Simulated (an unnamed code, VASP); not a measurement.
# Zr2N: VASP beside the unnamed code

INCAR

```
SYSTEM = Zr2N
PREC = Accurate
ENCUT = 520
EDIFF = 1E-6
ISMEAR = 0
SIGMA = 0.15
LREAL = .False.
LASPH = .True.
NELM = 80
ALGO = Normal
ISIF = 2
LWAVE = .False.
LCHARG = .False.
GGA = PS
NBANDS = 38
```

Contents of KPOINTS:

```
Automatic mesh
0
Gamma
  10 10 14
  0 0 0
```

The input POSCAR:

```
Zr2N
1.0
    4.9404449362      0.0000000000      0.0000000000
    0.0000000000      4.9404449362      0.0000000000
    0.0000000000      0.0000000000      3.1417180790
Zr N
4 2
Direct
    0.2962523213      0.2962523213      0.0000000000
    0.7037476787      0.7037476787      0.0000000000
    0.7962523213      0.2037476787      0.5000000000
    0.2037476787      0.7962523213      0.5000000000
    0.0000000000      0.0000000000      0.0000000000
    0.5000000000      0.5000000000      0.5000000000
```

Input for the unnamed code:

```yaml
crystal:
  lattice:
    - [4.9404449362, 0.0, 0.0]
    - [0.0, 4.9404449362, 0.0]
    - [0.0, 0.0, 3.141718079]
  atoms:
    - { symbol: Zr, position: [0.2962523213, 0.2962523213, 0.0] }
    - { symbol: Zr, position: [0.7037476787, 0.7037476787, 0.0] }
    - { symbol: Zr, position: [0.7962523213, 0.2037476787, 0.5] }
    - { symbol: Zr, position: [0.2037476787, 0.7962523213, 0.5] }
    - { symbol: "N", position: [0.0, 0.0, 0.0] }
    - { symbol: "N", position: [0.5, 0.5, 0.5] }
basis:
  ecutwfc: 420
kpoints:
  mp_grid: { grid: [10, 10, 14] }
hamiltonian:
  xc: pbesol
scf:
  occupations: { method: gaussian, width: 0.15 }
output:
  forces: true
  stress: true
  eigenvalues: true
```

Change from the starting cell: strain -0.080 along x and y, -0.040 along z, atoms carried along.

Alike in both runs: task single point; functional PBEsol; k mesh 10 × 10 × 14; occupations gaussian, width 0.15 eV; no spin polarisation.

|  | VASP | unnamed code |
| --- | --- | --- |
| version | VASP 6.6.1 | unnamed code |
| potentials or method | VASP PAW PBE potentials, release 64 (Zr_sv, N) | scalar-relativistic, plane waves, PAW |
| plane-wave cutoff (eV) | 520 | 420 |
| valence electrons in the cell | 58 | 58 |

The unnamed code gave:

```
gap on the k mesh at the Fermi level (eV)                     : none
pressure (GPa)                                                : 58.5
traceless stress, the component that is largest in VASP (GPa) : -7.77
rms of the force components (eV/Å)                            : 0.219
```

Q: Which values does VASP return?

A: gap on the k mesh at the Fermi level (eV): none; pressure (GPa): 59.0; traceless stress, the component that is largest in VASP (GPa): -7.76; rms of the force components (eV/Å): 0.221.

VASP's potentials were made for PBE, not for PBEsol. Atom by atom the forces differ by 0.002 eV/Å (rms over components). A gap of «none» marks a metal or a gap that the smearing closes. Both programs put the cell under a high pressure, so it lies far from rest at this level. The functional is the same, so the differences come from potentials, cutoffs and numerics.

Time and hardware:

|  | VASP | unnamed code |
| --- | --- | --- |
| wall time | not given | 18 s |
| run on | 1 core | 2 threads |
| processor | AMD EPYC 9R45 (Zen 5) | Intel Xeon Platinum 8259CL (Skylake/Cascade Lake) |
| launch command | `mpirun -np 1 vasp_std > vasp.out` | `dft run input.yaml --threads 2 --pin off --max-ram 5120MiB --backend cpu --events-out ev --progress --plain --runs-dir out` |

Each time is that of a single run on a shared host, so it is rough. A run may also have computed things that aren't shown. The unnamed code was a development build.
